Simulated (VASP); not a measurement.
# Fe (Im-3m) in VASP: further runs

Runs on Fe. Level: PBEsol. Tasks: single point.

All numbers are computed with VASP 6.6.1; they aren't measurements. Logs are shortened: lines on timing, memory, paths and dates and some standing lists are left out, and cuts for length are marked.

## (1) The cell of the first run

Symmetry: Im-3m, No. 229, cubic system. The conventional cell has a = 2.867 Å, b = 2.867 Å, c = 2.867 Å, α = 90.00°, β = 90.00°, γ = 90.00°. Within 3.3 Å of Fe (site symmetry m-3m) lie 14 Fe at 2.48 to 2.87 Å.

## (2) Single point, PBEsol

INCAR reads:

```
PREC = Accurate
ENCUT = 600
EDIFF = 1E-6
ISMEAR = -1
SIGMA = 0.1
LREAL = False
LASPH = True
NELM = 120
ALGO = Normal
ISIF = 2
LWAVE = False
LCHARG = True
GGA = PS
LELF = True
LVHAR = True
ISYM = 0
NBANDS = 15
GGA_COMPAT = False
```

KPOINTS reads:

```
regular mesh
0
Gamma
  12 11 6
```

POSCAR reads:

```
Fe
1.0
    1.4333000000     -1.4333000000     -1.4333000000
   -2.8666000000      0.0000000000      0.0000000000
    0.0000000000      2.8666000000     -2.8666000000
Fe
2
Direct
    0.0000000000      0.0000000000      0.0000000000
    0.0000000000      0.5000000000      0.5000000000
```

Potentials or basis: VASP PAW PBE potentials, release 64 (Fe).

The run is started by

```
> cat potpaw_PBE.64/Fe/POTCAR > POTCAR
> mpirun -np 1 vasp_std > vasp.out
```

OUTCAR:

```text
PREC = Accurate
   ENCUT = 600
   EDIFF = 1E-6
   ISMEAR = -1
   LREAL = False
   LASPH = True
   NELM = 120
   ISIF = 2
   GGA = PS
   ISYM = 0

 ion  position               nearest neighbor table
   1  0.000  0.000  0.000-   2 2.48   2 2.48   2 2.48   2 2.48   2 2.87   2 2.87   2 2.87   2 2.87

   2  0.000  0.500  0.500-   1 2.48   1 2.48   1 2.48   1 2.48   1 2.87   1 2.87   1 2.87   1 2.87

IMPORTANT INFORMATION: All symmetrisations will be switched off!
NOSYMM: (Re-)initialisation of all symmetry stuff for point group C_1.

----------------------------------------------------------------------------------------

                                     Primitive cell

  volume of cell :      23.5560

  direct lattice vectors                    reciprocal lattice vectors
     1.433300000 -1.433300000 -1.433300000     0.000000000 -0.348845322 -0.348845322
    -2.866600000  0.000000000  0.000000000    -0.348845322 -0.174422661 -0.174422661
     0.000000000  2.866600000 -2.866600000     0.000000000  0.174422661 -0.174422661

  length of vectors
     2.482548422  2.866600000  4.053984598     0.493341786  0.427246519  0.246670893

  position of ions in fractional coordinates (direct lattice)
     0.000000000  0.000000000  0.000000000
     0.000000000  0.500000000  0.500000000

  ion indices of the primitive-cell ions
   primitive index   ion index
                 1           1
                 2           2

----------------------------------------------------------------------------------------

 KPOINTS: regular mesh

Automatic generation of k-mesh.
 Grid dimensions read from file:
 generate k-points for:   12   11    6

 Generating k-lattice:

  Cartesian coordinates                     Fractional coordinates (reciprocal lattice)
     0.000000000 -0.029070443 -0.029070443     0.083333333  0.000000000  0.000000000
    -0.031713211 -0.015856606 -0.015856606     0.000000000  0.090909091  0.000000000
     0.000000000  0.029070443 -0.029070443     0.000000000  0.000000000  0.166666667

  Length of vectors
     0.041111815  0.038840593  0.041111815

  Shift w.r.t. Gamma in fractional coordinates (k-lattice)
     0.000000000  0.000000000  0.000000000

 -----------------------------------------------------------------------------
|                                                                             |
|           W    W    AA    RRRRR   N    N  II  N    N   GGGG   !!!           |
|           W    W   A  A   R    R  NN   N  II  NN   N  G    G  !!!           |
|           W    W  A    A  R    R  N N  N  II  N N  N  G       !!!           |
|           W WW W  AAAAAA  RRRRR   N  N N  II  N  N N  G  GGG   !            |
|           WW  WW  A    A  R   R   N   NN  II  N   NN  G    G                |
|           W    W  A    A  R    R  N    N  II  N    N   GGGG   !!!           |
|                                                                             |
|     Your reciprocal lattice and k-lattice belong to different lattice       |
|     classes:                                                                |
|                                                                             |
|        The reciprocal lattice is base centered orthorhombic,                |
|        whereas your k-lattice is simple monoclinic.                         |
|                                                                             |
|     Results are often still useful ...                                      |
|                                                                             |
 -----------------------------------------------------------------------------

 WARNING: IBZKPT: internal override: KBLOWUP is changed to .FALSE.
      ... skipping the blow-up phase ...

 Subroutine IBZKPT returns following result:
 ===========================================

 Found    398 irreducible k-points:

 Following reciprocal coordinates:
            Coordinates               Weight
  0.000000  0.000000  0.000000      1.000000
  0.083333  0.000000  0.000000      2.000000
  0.166667  0.000000  0.000000      2.000000
  0.250000  0.000000  0.000000      2.000000
  0.333333  0.000000  0.000000      2.000000
  0.416667  0.000000  0.000000      2.000000
[... 16 lines left out ...]
  0.250000  0.181818  0.000000      2.000000
  0.333333  0.181818  0.000000      2.000000
 [... further k-points ...]
   k-points           NKPTS =    398   k-points in BZ     NKDIM =    398   number of bands    NBANDS=     15
   number of dos      NEDOS =    301   number of ions     NIONS =      2
   total plane-waves  NPLWV =  15360
   dimension x,y,z NGX =    20 NGY =   24 NGZ =   32
   dimension x,y,z NGXF=    40 NGYF=   48 NGZF=   64
   ions per type =               2
   NGX,Y,Z   is equivalent  to a cutoff of  13.39, 13.92, 13.12 a.u.
   NGXF,Y,Z  is equivalent  to a cutoff of  26.79, 27.84, 26.25 a.u.
 SYSTEM =  unknown system
   PREC   = accura    normal or accurate (medium, high low for compatibility)
   ISTART =      0    job   : 0-new  1-cont  2-samecut
   ICHARG =      2    charge: 1-file 2-atom 10-const
   ISPIN  =      1    spin polarized calculation?
   LNONCOLLINEAR =      F non collinear calculations
   LSORBIT =      F    spin-orbit coupling
   LASPH  =      T    aspherical Exc in radial PAW
   ENCUT  =  600.0 eV  44.10 Ry    6.64 a.u.   4.96  5.73  8.10*2*pi/ulx,y,z
   NELM   =    120;   NELMIN=  2; NELMDL= -5     # of ELM steps
   EDIFF  = 0.1E-05   stopping-criterion for ELM
   LREAL  =      F    real-space projection
   EDIFFG = 0.1E-04   stopping-criterion for IOM
   NSW    =      0    number of steps for IOM
   IBRION =     -1    ionic relax: 0-MD 1-quasi-New 2-CG
   NFREE  =      0    steps in history (QN), initial steepest desc. (CG)
   ISIF   =      2    stress and relaxation
   ISYM   =      0    0-nonsym 1-usesym 2-fastsym
   POTIM  = 0.5000    time-step for ionic-motion
   TEBEG  =    0.0;   TEEND  =   0.0 temperature during run
   PSTRESS=    0.0 pullay stress
   NELECT =      16.0000    total number of electrons
   NUPDOWN=      -1.0000    fix difference up-down
   EMIN   =  10.00;   EMAX   =-10.00  energy-range for DOS
   EFERMI =   0.00;   METHOD = LEGACY
   ISMEAR =    -1;   SIGMA  =   0.10  broadening in eV -4-tet -1-fermi 0-gaus
   EFERMI_NEDOS =   21; number of points for ismear=-14 and -15
   IALGO  =     38    algorithm
   IMIX   =      4    mixing-type and parameters
     AMIX     =   0.40;   BMIX     =  1.00
     AMIX_MAG =   1.60;   BMIX_MAG =  1.00
  volume/ion in A,a.u.               =      11.78        79.48
  Fermi-wavevector in a.u.,A,eV,Ry     =   1.439067  2.719443 28.176499  2.070914
  Thomas-Fermi vector in A             =   2.557964
   LORBIT       =      0    0 simple, 1 ext, 2 COOP (PROOUT), +10 PAW based schemes
   GGA     = PS    functional components
   LHFCALC =     F    Hartree Fock is set to
   AEXX    =    0.0000 exact exchange contribution
   IVDW    =     0    specifies the selected vdW correction
   LEPSILON=     F    determine dielectric tensor
   LRPA    =     F    only Hartree local field effects (RPA)
 non-spin polarized calculation
  energy-cutoff  :      600.00
  volume of cell :       23.56
 maximum number of plane-waves:       808
   NGX =  9   NGY = 11   NGZ = 17

 number of electron      15.9999993 magnetization

 Free energy of the ion-electron system (eV)
  ---------------------------------------------------
  ext. energy  EPLUGINS =         0.00000000
  ---------------------------------------------------
  free energy    TOTEN  =       -16.76452042 eV

  energy without entropy =      -16.51871611  energy(sigma->0) =      -16.64161827

 E-fermi :   5.3420     XC(G=0): -13.1177

 val. band max:        5.3416283283   @ k =   0.1667   0.0000   0.0000
 cond. band min:       5.3424123367   @ k =   0.5000   0.3636   0.1667
 fundamental gap:      0.0007840084
 Fermi energy:         5.3420045605

 k-point     1 :       0.0000    0.0000    0.0000
  band No.  band energies     occupation
      1      -2.9017      2.00000
      2       1.0933      2.00000
      3       2.7364      2.00000
      4       3.8354      2.00000
      5       3.8368      2.00000
      6       3.8378      2.00000
      7       5.2871      1.26780
      8       5.3125      1.14625
      9       5.3130      1.14394
     10       5.5132      0.30584
     11       5.8238      0.01603
     12       6.5065      0.00002
     13      12.8312      0.00000
     14      23.3324      0.00000
     15      25.1244      0.00000

 k-point     2 :       0.0833    0.0000    0.0000
  band No.  band energies     occupation
      1      -2.6225      2.00000
      2       1.2698      2.00000
      3       2.9109      2.00000
      4       3.7577      2.00000
      5       3.8256      2.00000
      6       3.9882      2.00000
      7       4.3715      1.99988
      8       5.1335      1.77897
      9       5.2347      1.49033
     10       5.3191      1.11424
     11       6.4883      0.00002
     12       7.1654      0.00000
     13      12.8598      0.00000
     14      23.1371      0.00000
     15      23.5121      0.00000

 k-point     3 :       0.1667    0.0000    0.0000
  band No.  band energies     occupation
      1      -1.8215      2.00000
      2       1.6861      2.00000
      3       3.3083      2.00000
      4       3.4149      2.00000
      5       3.5458      2.00000
      6       3.7541      2.00000
      7       4.4176      1.99981
      8       4.8285      1.98829
      9       5.1015      1.83437
     10       5.3416      1.00188
     11       6.4388      0.00003
     12       8.8201      0.00000
     13      12.9747      0.00000
     14      21.1336      0.00000
     15      22.7242      0.00000
[... 343 lines left out ...]
 k-point    23 :       0.2500    0.1818    0.0000
  band No.  band energies     occupation
      1       1.1069      2.00000
      2       2.0466      2.00000
      3       2.0554      2.00000
      4       2.8693      2.00000
      5       3.2915      2.00000
      6       4.2553      1.99996
      7       5.2651      1.36650
      8       5.4492      0.51022
      9       5.7918      0.02201
     10       5.9331      0.00541
     11       6.7566      0.00000
     12      12.9901      0.00000
     13      13.6719      0.00000
     14      14.9363      0.00000
     15      17.3044      0.00000

 k-point    24 :       0.3333    0.1818    0.0000
  band No.  band energies     occupation
      1       1.4985      2.00000
      2       1.7473      2.00000
      3       1.7821      2.00000
      4       2.7130      2.00000
      5       3.9737      2.00000
      6       5.1852      1.65509
      7       5.3367      1.02661
      8       5.5066      0.32330
      9       5.7286      0.04102
     10       6.1575      0.00057
     11       7.8928      0.00000
     12      12.2077      0.00000
     13      14.2491      0.00000
     14      15.4341      0.00000
     15      15.7690      0.00000

 [... further k-points ...]
[... 5 lines left out ...]
  --------------------------------------------------------------------------------------
  -------------------------------------------------------------------------------------
  Total       -4.6347314     -4.6385137     -4.6385132     -0.0196406      0.0205041     -0.0196402
  in kB     -315.2345913   -315.4918444   -315.4918114     -1.3358683      1.3946006     -1.3358424
  external PRESSURE =    -315.4060824 kB  Pullay stress =       0.0000000 kB

 VOLUME and BASIS-vectors are now :
 -----------------------------------------------------------------------------
  energy-cutoff  :      600.00
  volume of cell :       23.56
      direct lattice vectors                 reciprocal lattice vectors
     1.433300000 -1.433300000 -1.433300000     0.000000000 -0.348845322 -0.348845322
    -2.866600000  0.000000000  0.000000000    -0.348845322 -0.174422661 -0.174422661
     0.000000000  2.866600000 -2.866600000     0.000000000  0.174422661 -0.174422661

 POSITION                                       TOTAL-FORCE (eV/Angst)
 -----------------------------------------------------------------------------------
      0.00000      0.00000      0.00000        -0.000000      0.000001     -0.000001
     -1.43330      1.43330     -1.43330         0.000000     -0.000001      0.000001
 -----------------------------------------------------------------------------------
    total drift:                                0.000000      0.000000     -0.000000

  FREE ENERGIE OF THE ION-ELECTRON SYSTEM (eV)
  ---------------------------------------------------
  free  energy   TOTEN  =       -16.7645204211 eV

  energy  without entropy=      -16.5187161092  energy(sigma->0) =      -16.64161827
```

Wall time 1.7 min (1 thread of Oxide Virtual Turin-like, shared host); peak memory 0.23 GiB.

What came out:

* Free energy: -16.7645 eV
* Pressure: -31.5 GPa
* Band gap on the k mesh: zero (bands 8 and 9 overlap by 1.57 eV)

Caveat: the cell stands under tension; the PAW data sets were made with another functional, which shifts forces and pressure a little; the run has no spin polarisation. Spin polarisation is off, so any magnetic state and its effect on volume and gap are missing.

## (3) Single point, PBEsol, collinear spin, ferromagnetic start

INCAR reads:

```
SYSTEM = Fe
  PREC = Accurate
  ENCUT = 600
  EDIFF = 1E-6
  ISMEAR = -1
  SIGMA = 0.1
  LREAL = .False.
  LASPH = .True.
  NELM = 200
  ALGO = Normal
  ISIF = 2
  LWAVE = .False.
  LCHARG = .False.
  ISPIN = 2
  MAGMOM = 4 4
  LORBIT = 11
  LMAXMIX = 4
  GGA = PS
  NBANDS = 19
  ISYM = 0
  GGA_COMPAT = .False.
```

KPOINTS reads:

```
Automatic mesh
0
Gamma
  12 11 6
  0 0 0
```

POSCAR is that of step 2.

Potentials or basis: VASP PAW PBE potentials, release 64 (Fe).

The run is started by

```
> cat potpaw_PBE.64/Fe/POTCAR > POTCAR
> mpirun -np 1 vasp_std > vasp.out
```

OUTCAR:

```text
SYSTEM = Fe
   PREC = Accurate
   ENCUT = 600
   EDIFF = 1E-6
   ISMEAR = -1
   LREAL = .False.
   LASPH = .True.
   NELM = 200
   ISIF = 2
   ISPIN = 2
   LORBIT = 11
   GGA = PS
   ISYM = 0

 ion  position               nearest neighbor table
   1  0.000  0.000  0.000-   2 2.48   2 2.48   2 2.48   2 2.48   2 2.87   2 2.87   2 2.87   2 2.87

   2  0.000  0.500  0.500-   1 2.48   1 2.48   1 2.48   1 2.48   1 2.87   1 2.87   1 2.87   1 2.87

IMPORTANT INFORMATION: All symmetrisations will be switched off!
NOSYMM: (Re-)initialisation of all symmetry stuff for point group C_1.

----------------------------------------------------------------------------------------

                                     Primitive cell
[... 1243 lines left out ...]
  energy-cutoff  :      600.00
  volume of cell :       23.56
      direct lattice vectors                 reciprocal lattice vectors
     1.433300000 -1.433300000 -1.433300000     0.000000000 -0.348845322 -0.348845322
    -2.866600000  0.000000000  0.000000000    -0.348845322 -0.174422661 -0.174422661
     0.000000000  2.866600000 -2.866600000     0.000000000  0.174422661 -0.174422661

 POSITION                                       TOTAL-FORCE (eV/Angst)
 -----------------------------------------------------------------------------------
      0.00000      0.00000      0.00000        -0.000000     -0.000000     -0.000000
     -1.43330      1.43330     -1.43330         0.000000      0.000000      0.000000
 -----------------------------------------------------------------------------------
    total drift:                                0.000000     -0.000001      0.000001

  FREE ENERGIE OF THE ION-ELECTRON SYSTEM (eV)
  ---------------------------------------------------
  free  energy   TOTEN  =       -17.7700640323 eV

  energy  without entropy=      -17.7036413930  energy(sigma->0) =      -17.73685271

 total charge

# of ion       s       p       d       tot
------------------------------------------
    1        0.475   0.512   6.213   7.200
    2        0.475   0.512   6.213   7.200
--------------------------------------------------
tot          0.949   1.024  12.427  14.400

 magnetization (x)

# of ion       s       p       d       tot
------------------------------------------
    1       -0.014  -0.050   2.314   2.250
    2       -0.014  -0.050   2.314   2.250
--------------------------------------------------
tot         -0.027  -0.101   4.628   4.500
```

OSZICAR:

```text
N       E                     dE             d eps       ncg     rms          rms(c)
DAV:   1     0.835865829842E+02    0.83587E+02   -0.85316E+03 32272   0.126E+03
DAV:   2    -0.151459825907E+02   -0.98733E+02   -0.87854E+02 30386   0.213E+02
DAV:   3    -0.190386189765E+02   -0.38926E+01   -0.37380E+01 33506   0.543E+01
DAV:   4    -0.190715301306E+02   -0.32911E-01   -0.32893E-01 33100   0.465E+00
DAV:   5    -0.190718844693E+02   -0.35434E-03   -0.35433E-03 33369   0.445E-01    0.178E+01
DAV:   6    -0.179085756988E+02    0.11633E+01   -0.73062E+00 32930   0.542E+01    0.772E+00
DAV:   7    -0.178039327489E+02    0.10464E+00   -0.64440E-01 34692   0.142E+01    0.496E+00
DAV:   8    -0.177866811679E+02    0.17252E-01   -0.95323E-03 37118   0.891E-01    0.177E+00
DAV:   9    -0.177703888305E+02    0.16292E-01   -0.41171E-03 46037   0.106E+00    0.429E-01
DAV:  10    -0.177703051633E+02    0.83667E-04   -0.31845E-03 36259   0.877E-01    0.227E-01
DAV:  11    -0.177700680932E+02    0.23707E-03   -0.19286E-03 37888   0.691E-01    0.803E-02
DAV:  12    -0.177700626356E+02    0.54577E-05   -0.85394E-05 40869   0.147E-01    0.359E-02
DAV:  13    -0.177700647222E+02   -0.20867E-05   -0.31195E-06 29511   0.182E-02    0.149E-02
DAV:  14    -0.177700640323E+02    0.68990E-06   -0.92919E-07 21750   0.963E-03
   1 F= -.17770064E+02 E0= -.17736853E+02  d E =-.664226E-01  mag=     4.5092
```

stdout:

```text
POSCAR found type information on POSCAR Fe
 POSCAR found :  1 types and       2 ions
 scaLAPACK will be used
 -----------------------------------------------------------------------------
|                                                                             |
|                                                                             |
[... 21 lines left out ...]
|     Results are often still useful ...                                      |
|                                                                             |
 -----------------------------------------------------------------------------

 POSCAR, INCAR and KPOINTS ok, starting setup
 FFT: planning ... GRIDC
 FFT: planning ... GRID_SOFT
 FFT: planning ... GRID
 WAVECAR not read
 entering main loop
```

Wall time 3.9 min (1 thread of Oxide Virtual Turin-like, shared host); peak memory 0.36 GiB.

Results:

```
Free energy                                           : -17.7701 eV
Pressure                                              : -14.7 GPa
Net moment                                            : 4.51 μB per cell
Site moments                                          : Fe +2.25 μB
Valence electrons inside the program's atomic spheres : Fe 7.20
```

Caveat: the cell stands under tension; the PAW data sets were made with another functional, which shifts forces and pressure a little.

[end of part 1 of 2]
